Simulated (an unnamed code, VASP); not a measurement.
## One calculation of CS2, two programs

```
C S
1.0
     0.00000    2.76740    2.76740
     2.76740    0.00000    2.76740
     2.76740    2.76740    0.00000
C S
1 2
Direct
  0.25000 0.25000 0.25000
  0.00000 0.00000 0.00000
  0.75000 0.75000 0.75000
```

Alike in both runs: functional PBE; dispersion D3(BJ); k mesh 14 × 14 × 14; occupations gaussian, width 0.1 eV; no spin polarisation.

The unnamed code relaxed the structure, and its values are those at the end. VASP's run is a single point on that final structure, the one shown.

|  | VASP | unnamed code |
| --- | --- | --- |
| version | VASP 6.6.1 | unnamed code |
| potentials or method | VASP PAW PBE potentials, release 64 (C, S) | scalar-relativistic, plane waves, PAW |
| plane-wave cutoff (eV) | 600 | 420 |
| valence electrons in the cell | 16 | 16 |

VASP gave:

- gap on the k mesh at the Fermi level (eV): none
- pressure (GPa): -0.1

Question: What did the unnamed code give for the same quantities?

Answer: gap on the k mesh at the Fermi level (eV): none; pressure (GPa): 0.0.

A gap of «none» marks a metal or a gap that the smearing closes. The unnamed code's warnings: relaxed geometry near dispersion switch.

How long it took:

- unnamed code: 14 s of wall time on 1 thread of an Arm Neoverse V1, started by `dft run input.yaml --threads 1 --pin off --max-ram 2560MiB --backend cpu --events-out ev --progress --plain --runs-dir out`.

Each run was timed once on a host shared with other jobs, which can slow it. The unnamed code's time covers its whole relaxation, of 2 steps. The unnamed code was a development build.
